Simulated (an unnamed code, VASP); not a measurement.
C in VASP and in the unnamed code

```
C
1.0
     2.46400    0.00000    0.00000
    -1.23200    2.13389    0.00000
     0.00000    0.00000    6.71100
C
4
Direct
  0.00000 0.00000 0.25000
  0.00000 0.00000 0.75000
  0.33333 0.66667 0.25000
  0.66667 0.33333 0.75000
```

Alike in both runs: task relaxation of cell and atoms; functional PBE; k mesh 20 × 20 × 6; occupations gaussian, width 0.05 eV; no spin polarisation.

|  | VASP | unnamed code |
| --- | --- | --- |
| version | VASP 6.6.1 | unnamed code |
| potentials or method | VASP PAW PBE potentials, release 64 (C), cutoff 600 eV | scalar-relativistic, plane waves, PAW |
| valence electrons in the cell | 16 | 16 |

|  | VASP | unnamed code | unnamed code less VASP |
| --- | --- | --- | --- |
| gap on the k mesh at the Fermi level, each at its own relaxed structure (eV) | 0.72 | 0.80 | +0.077 |
| relaxed volume (Å³/atom) | 10.40 | 11.58 | +1.180 |
| relaxed length of the cell vector where the two differ most in proportion (Å) | 7.894 | 8.795 | +0.9004 |

One of these differences is far larger than is usual between the two programs; its cause wasn't traced.

Noted on VASP's run: the volume moved by over 15 %.
